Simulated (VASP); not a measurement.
**TmTa3: single point with PBE**

The system is TmTa3.

```xyz
4
Lattice="4.4652 -0.0005 0.0186 -0.0005 4.3187 0.0303 0.0186 0.0303 4.3847" Properties=species:S:1:pos:R:3 pbc="T T T"
Tm    1.7020    3.8680    0.9982
Ta    1.6188    6.2821    3.2230
Ta    3.2818    3.8937    3.0562
Ta    3.7028    6.1144    0.9661
```

- Program: VASP 6.6.1
- Task: single point
- Functional: PBE
- Potentials or basis: VASP PAW PBE potentials, release 64 (Tm, Ta_pv)
- Cutoff: 600 eV
- k mesh: 2 × 2 × 2, shifted
- Occupations: fermi-dirac, width 0.15 eV
- Spin: collinear spin, ferromagnetic start
- Starting moments: [1.0, 0.0, 0.0, 0.0] μB

```json
{
 "Pressure": "4.1 GPa",
 "Largest force": "5.143 eV/Å",
 "Net moment": "-1.39 μB per cell",
 "Site moments": "Tm -1.33; Ta -0.04, -0.01, +0.01 μB",
 "Valence electrons inside the program's atomic spheres": "Tm 21.43; Ta 8.88, 8.94, 8.72"
}
```

Forces on the atoms (eV/Å):
```
Tm  -3.104  1.487 -0.833
Ta  -2.162 -2.471  0.119
Ta   4.873  1.453  0.770
Ta   0.392 -0.469 -0.056
```

Stress tensor (GPa, compression positive):
```
 8.30  3.01  1.06
 3.01  2.77 -0.82
 1.06 -0.82  1.38
```

Levels at points of the mesh, in eV from the Fermi level:
Spin up:
| k point | band 25 | band 26 | band 27 | band 28 | band 29 | band 30 |
| --- | --- | --- | --- | --- | --- | --- |
| (0.25, 0.25, 0.25) | -0.35 | -0.24 | -0.17 | 0.00 | 0.21 | 0.45 |
Spin down:
| k point | band 27 | band 28 | band 29 | band 30 | band 31 | band 32 |
| --- | --- | --- | --- | --- | --- | --- |
| (0.25, 0.25, 0.25) | -0.87 | -0.75 | 0.02 | 0.37 | 0.86 | 1.27 |

Run time: 7.4 min on 1 thread of Intel Xeon 8259CL (shared host), peak memory 0.27 GiB.

Caveat: the k points lie up to 0.73 Å⁻¹ apart; the magnetic or orbital state may not be the lowest; spin-orbit coupling is left out, which moves the levels of the heavy elements; without U or exact exchange the f levels are misplaced, which can close gaps and shift moments and volumes; forces of over 1 eV/Å act on the atoms, so gaps and moduli don't describe the material at rest. The state reached can hang on the start; a lower one may exist.
